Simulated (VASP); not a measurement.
# LaH3O3 (P6_3/m) in VASP: single point with PBEsol

Aim: the single point of LaH3O3 with PBEsol.

Program: VASP 6.6.1. These are calculated values, not measurements. Logs are shortened: lines on timing, memory, paths and dates and some standing lists are left out, and cuts for length are marked.

## 1. The cell of the first run

The structure is hexagonal, space group P6_3/m (No. 176). The conventional cell has a = 6.493 Å, b = 6.493 Å, c = 3.790 Å, α = 90.00°, β = 90.00°, γ = 120.00°. Within 3.3 Å of La (site symmetry -6) lie 9 O at 2.53 to 2.56 Å and 12 H at 2.89 to 3.27 Å. H (site symmetry m) has 1 O at 0.98 Å within 1.3 Å. Within 1.3 Å of O (site symmetry m) lie 1 H at 0.98 Å.

## 2. Single point, PBEsol

INCAR reads:

```
PREC = Accurate
ENCUT = 1340
EDIFF = 1E-6
ISMEAR = 0
SIGMA = 0.02
LREAL = F
LASPH = T
NELM = 200
ALGO = Normal
ISIF = 2
LWAVE = F
LCHARG = F
GGA = PS
NBANDS = 45
GGA_COMPAT = F
LMAXMIX = 6
```

KPOINTS reads:

```
regular mesh
0
Gamma
  6 6 6
```

POSCAR reads:

```
LaH3O3
1.0
    6.4933852450      0.0000000000      0.0000000000
   -3.2466926225      5.6234365787      0.0000000000
    0.0000000000      0.0000000000      3.7901357947
La H O
2 6 6
Direct
    0.3333333333      0.6666666667      0.2500000000
    0.6666666667      0.3333333333      0.7500000000
    0.2784721656      0.1379438001      0.2500000000
    0.1405283656      0.2784721656      0.7500000000
    0.8620561999      0.1405283656      0.2500000000
    0.7215278344      0.8620561999      0.7500000000
    0.8594716344      0.7215278344      0.2500000000
    0.1379438001      0.8594716344      0.7500000000
    0.3900672895      0.3087583412      0.2500000000
    0.0813089483      0.3900672895      0.7500000000
    0.6912416588      0.0813089483      0.2500000000
    0.6099327105      0.6912416588      0.7500000000
    0.9186910517      0.6099327105      0.2500000000
    0.3087583412      0.9186910517      0.7500000000
```

Potentials or basis: VASP PAW PBE potentials, release 64 (La, H_h, O_h).

Started as:

```console
$ cat potpaw_PBE.64/La/POTCAR potpaw_PBE.64/H_h/POTCAR potpaw_PBE.64/O_h/POTCAR > POTCAR
$ mpirun -np 1 vasp_std > vasp.out
```

OUTCAR:

```text
PREC = Accurate
   ENCUT = 1340
   EDIFF = 1E-6
   ISMEAR = 0
   LREAL = F
   LASPH = T
   NELM = 200
   ISIF = 2
   GGA = PS

 ion  position               nearest neighbor table
   1  0.333  0.667  0.250-  13 2.53  11 2.53   9 2.53  14 2.56  14 2.56  10 2.56  10 2.56  12 2.56
                            12 2.56
   2  0.667  0.333  0.750-  10 2.53  14 2.53  12 2.53  11 2.56  11 2.56  13 2.56  13 2.56   9 2.56
                             9 2.56
   3  0.278  0.138  0.250-   9 0.98
   4  0.141  0.278  0.750-  10 0.98
   5  0.862  0.141  0.250-  11 0.98
   6  0.722  0.862  0.750-  12 0.98
   7  0.859  0.722  0.250-  13 0.98
   8  0.138  0.859  0.750-  14 0.98
   9  0.390  0.309  0.250-   3 0.98   1 2.53   2 2.56   2 2.56
  10  0.081  0.390  0.750-   4 0.98   2 2.53   1 2.56   1 2.56
  11  0.691  0.081  0.250-   5 0.98   1 2.53   2 2.56   2 2.56
  12  0.610  0.691  0.750-   6 0.98   2 2.53   1 2.56   1 2.56
  13  0.919  0.610  0.250-   7 0.98   1 2.53   2 2.56   2 2.56
  14  0.309  0.919  0.750-   8 0.98   2 2.53   1 2.56   1 2.56

  LATTYP: Found a hexagonal cell.
 ALAT       =     6.4933852450
 C/A-ratio  =     0.5836918112

  Lattice vectors:

 A1 = (   6.4933852450,   0.0000000000,   0.0000000000)
 A2 = (  -3.2466926225,   5.6234365787,   0.0000000000)
 A3 = (   0.0000000000,   0.0000000000,   3.7901357947)

Analysis of symmetry for initial positions (statically):
=====================================================================
 Subroutine PRICEL returns:
 Original cell was already a primitive cell.

 Routine SETGRP: Setting up the symmetry group for a
 hexagonal supercell.

 Subroutine GETGRP returns: Found 12 space group operations
 (whereof  6 operations were pure point group operations)
 out of a pool of 24 trial point group operations.

The static configuration has the point symmetry S_6 .
 The point group associated with its full space group is C_6h.

Analysis of symmetry for dynamics (positions and initial velocities):
=====================================================================
 Subroutine PRICEL returns:
 Original cell was already a primitive cell.

 Routine SETGRP: Setting up the symmetry group for a
 hexagonal supercell.

 Subroutine GETGRP returns: Found 12 space group operations
 (whereof  6 operations were pure point group operations)
 out of a pool of 24 trial point group operations.

The dynamic configuration has the point symmetry S_6 .
 The point group associated with its full space group is C_6h.

 Subroutine INISYM returns: Found 12 space group operations
 (whereof  6 operations are pure point group operations),
 and found     1 'primitive' translations

----------------------------------------------------------------------------------------

                                     Primitive cell

  volume of cell :     138.3973

  direct lattice vectors                    reciprocal lattice vectors
     6.493385245  0.000000000  0.000000000     0.154002876  0.088913602  0.000000000
    -3.246692622  5.623436579  0.000000000     0.000000000  0.177827203  0.000000000
     0.000000000  0.000000000  3.790135795     0.000000000  0.000000000  0.263842789

  length of vectors
     6.493385245  6.493385245  3.790135795     0.177827203  0.177827203  0.263842789

  position of ions in fractional coordinates (direct lattice)
     0.333333333  0.666666667  0.250000000
     0.666666667  0.333333333  0.750000000
     0.278472166  0.137943800  0.250000000
     0.140528366  0.278472166  0.750000000
     0.862056200  0.140528366  0.250000000
     0.721527834  0.862056200  0.750000000
     0.859471634  0.721527834  0.250000000
     0.137943800  0.859471634  0.750000000
     0.390067290  0.308758341  0.250000000
     0.081308948  0.390067290  0.750000000
     0.691241659  0.081308948  0.250000000
     0.609932710  0.691241659  0.750000000
     0.918691052  0.609932710  0.250000000
     0.308758341  0.918691052  0.750000000

  ion indices of the primitive-cell ions
   primitive index   ion index
                 1           1
                 2           2
                 3           3
                 4           4
                 5           5
                 6           6
                 7           7
                 8           8
                 9           9
                10          10
                11          11
                12          12
                13          13
                14          14

----------------------------------------------------------------------------------------

 KPOINTS: regular mesh

Automatic generation of k-mesh.
 Grid dimensions read from file:
 generate k-points for:    6    6    6

 Generating k-lattice:

  Cartesian coordinates                     Fractional coordinates (reciprocal lattice)
     0.025667146  0.014818934  0.000000000     0.166666667  0.000000000  0.000000000
     0.000000000  0.029637867  0.000000000     0.000000000  0.166666667  0.000000000
     0.000000000  0.000000000  0.043973798     0.000000000  0.000000000  0.166666667

  Length of vectors
     0.029637867  0.029637867  0.043973798

  Shift w.r.t. Gamma in fractional coordinates (k-lattice)
     0.000000000  0.000000000  0.000000000

 Subroutine IBZKPT returns following result:
 ===========================================

 Found     32 irreducible k-points:

 Following reciprocal coordinates:
            Coordinates               Weight
  0.000000  0.000000  0.000000      1.000000
  0.166667 -0.000000  0.000000      6.000000
  0.333333  0.000000  0.000000      6.000000
  0.500000  0.000000  0.000000      3.000000
  0.166667  0.166667  0.000000      6.000000
  0.333333  0.166667  0.000000      6.000000
[... 16 lines left out ...]
 -0.333333  0.500000 -0.333333     12.000000
  0.333333  0.333333  0.333333      4.000000
 [... further k-points ...]
   k-points           NKPTS =     32   k-points in BZ     NKDIM =     32   number of bands    NBANDS=     45
   number of dos      NEDOS =    301   number of ions     NIONS =     14
   total plane-waves  NPLWV = 307200
   dimension x,y,z NGX =    80 NGY =   80 NGZ =   48
   dimension x,y,z NGXF=   160 NGYF=  160 NGZF=   96
   ions per type =               2   6   6
   NGX,Y,Z   is equivalent  to a cutoff of  20.48, 20.48, 21.05 a.u.
   NGXF,Y,Z  is equivalent  to a cutoff of  40.96, 40.96, 42.11 a.u.
 SYSTEM =  unknown system
   PREC   = accura    normal or accurate (medium, high low for compatibility)
   ISTART =      0    job   : 0-new  1-cont  2-samecut
   ICHARG =      2    charge: 1-file 2-atom 10-const
   ISPIN  =      1    spin polarized calculation?
   LNONCOLLINEAR =      F non collinear calculations
   LSORBIT =      F    spin-orbit coupling
   LASPH  =      T    aspherical Exc in radial PAW
   ENCUT  = 1340.0 eV  98.49 Ry    9.92 a.u.  19.38 19.38 11.31*2*pi/ulx,y,z
   NELM   =    200;   NELMIN=  2; NELMDL= -5     # of ELM steps
   EDIFF  = 0.1E-05   stopping-criterion for ELM
   LREAL  =      F    real-space projection
   EDIFFG = 0.1E-04   stopping-criterion for IOM
   NSW    =      0    number of steps for IOM
   IBRION =     -1    ionic relax: 0-MD 1-quasi-New 2-CG
   NFREE  =      0    steps in history (QN), initial steepest desc. (CG)
   ISIF   =      2    stress and relaxation
   ISYM   =      2    0-nonsym 1-usesym 2-fastsym
   POTIM  = 0.5000    time-step for ionic-motion
   TEBEG  =    0.0;   TEEND  =   0.0 temperature during run
   PSTRESS=    0.0 pullay stress
   NELECT =      64.0000    total number of electrons
   NUPDOWN=      -1.0000    fix difference up-down
   EMIN   =  10.00;   EMAX   =-10.00  energy-range for DOS
   EFERMI =   0.00;   METHOD = LEGACY
   ISMEAR =     0;   SIGMA  =   0.02  broadening in eV -4-tet -1-fermi 0-gaus
   EFERMI_NEDOS =   21; number of points for ismear=-14 and -15
   IALGO  =     38    algorithm
   IMIX   =      4    mixing-type and parameters
     AMIX     =   0.40;   BMIX     =  1.00
     AMIX_MAG =   1.60;   BMIX_MAG =  1.00
  volume/ion in A,a.u.               =       9.89        66.71
  Fermi-wavevector in a.u.,A,eV,Ry     =   1.265976  2.392348 21.806003  1.602696
  Thomas-Fermi vector in A             =   2.399201
   LORBIT       =      0    0 simple, 1 ext, 2 COOP (PROOUT), +10 PAW based schemes
   GGA     = PS    functional components
   LHFCALC =     F    Hartree Fock is set to
   AEXX    =    0.0000 exact exchange contribution
   IVDW    =     0    specifies the selected vdW correction
   LEPSILON=     F    determine dielectric tensor
   LRPA    =     F    only Hartree local field effects (RPA)
 non-spin polarized calculation
 Gauss-broadening in eV      SIGMA  =   0.02
  energy-cutoff  :     1340.00
  volume of cell :      138.40
 maximum number of plane-waves:     15473
 NGX is ok and might be reduce to    80

 number of electron      63.9999997 magnetization

 Free energy of the ion-electron system (eV)
  ---------------------------------------------------
  ext. energy  EPLUGINS =         0.00000000
  ---------------------------------------------------
  free energy    TOTEN  =       -89.34509442 eV

  energy without entropy =      -89.34509442  energy(sigma->0) =      -89.34509442

 E-fermi :   3.6717     XC(G=0): -10.1223

 val. band max:        3.5092173702   @ k =   0.0000   0.0000   0.0000
 cond. band min:       7.2089803818   @ k =   0.0000   0.0000   0.0000
 fundamental gap:      3.6997630116
 Fermi energy:         3.6716665870

 k-point     1 :       0.0000    0.0000    0.0000
  band No.  band energies     occupation
      1     -26.1407      2.00000
      2     -26.0324      2.00000
      3     -14.5106      2.00000
      4     -14.3999      2.00000
      5     -14.3999      2.00000
      6     -14.3143      2.00000
[... 1117 lines left out ...]
     43       9.0242      0.00000
     44       9.0454      0.00000

 [... further k-points ...]

 [bands above 44 left out]

------------------------ aborting loop because EDIFF is reached ----------------------------------------

  FORCE on cell =-STRESS in cart. coord.  units (eV):
  Direction    XX          YY          ZZ          XY          YZ          ZX
  --------------------------------------------------------------------------------------
  -------------------------------------------------------------------------------------
  Total       -0.1772134     -0.1772134     -0.3366024      0.0000002      0.0000000      0.0000000
  in kB       -2.0515367     -2.0515367     -3.8967280      0.0000021      0.0000000      0.0000000
  external PRESSURE =      -2.6666004 kB  Pullay stress =       0.0000000 kB

 VOLUME and BASIS-vectors are now :
 -----------------------------------------------------------------------------
  energy-cutoff  :     1340.00
  volume of cell :      138.40
      direct lattice vectors                 reciprocal lattice vectors
     6.493385245  0.000000000  0.000000000     0.154002876  0.088913602  0.000000000
    -3.246692622  5.623436579  0.000000000     0.000000000  0.177827203  0.000000000
     0.000000000  0.000000000  3.790135795     0.000000000  0.000000000  0.263842789

 POSITION                                       TOTAL-FORCE (eV/Angst)
 -----------------------------------------------------------------------------------
     -0.00000      3.74896      0.94753         0.000000      0.000000     -0.000000
      3.24669      1.87448      2.84260         0.000000      0.000000     -0.000000
      1.36037      0.77572      0.94753        -0.004887     -0.024788     -0.000000
      0.00839      1.56597      2.84260         0.019023     -0.016626     -0.000000
      5.14141      0.79025      0.94753         0.023910      0.008162     -0.000000
      1.88633      4.84772      2.84260         0.004887      0.024788     -0.000000
      3.23830      4.05747      0.94753        -0.019023      0.016626     -0.000000
     -1.89472      4.83318      2.84260        -0.023910     -0.008162     -0.000000
      1.53041      1.73628      0.94753         0.003593      0.027993     -0.000000
     -0.73846      2.19352      2.84260        -0.022446      0.017108      0.000000
      4.22451      0.45724      0.94753        -0.026039     -0.010885     -0.000000
      1.71628      3.88715      2.84260        -0.003593     -0.027993      0.000000
      3.98515      3.42992      0.94753         0.022446     -0.017108     -0.000000
     -0.97782      5.16620      2.84260         0.026039      0.010885      0.000000
 -----------------------------------------------------------------------------------
    total drift:                                0.000001     -0.000000      0.000000

  FREE ENERGIE OF THE ION-ELECTRON SYSTEM (eV)
  ---------------------------------------------------
  free  energy   TOTEN  =       -89.3450944173 eV

  energy  without entropy=      -89.3450944173  energy(sigma->0) =      -89.34509442
```

Wall time 16 min (1 thread of Intel Xeon Platinum 8488C (Sapphire Rapids), shared host); peak memory 1.1 GiB.

Results:

```
Free energy            : -89.3451 eV
Pressure               : -0.3 GPa
Largest force          : 0.028 eV/Å
Band gap on the k mesh : 3.70 eV
```

Forces on the atoms (eV/Å):
```
La   0.000  0.000  0.000
La   0.000  0.000  0.000
H   -0.005 -0.025  0.000
H    0.019 -0.017  0.000
H    0.024  0.008  0.000
H    0.005  0.025  0.000
H   -0.019  0.017  0.000
H   -0.024 -0.008  0.000
O    0.004  0.028  0.000
O   -0.022  0.017  0.000
O   -0.026 -0.011  0.000
O   -0.004 -0.028  0.000
O    0.022 -0.017  0.000
O    0.026  0.011  0.000
```

Stress tensor (GPa, compression positive):
```
-0.21  0.00  0.00
 0.00 -0.21  0.00
 0.00  0.00 -0.39
```

Caveat: the PAW data sets were made with another functional, which shifts forces and pressure a little; spin-orbit coupling is left out, which moves the levels of the heavy elements.
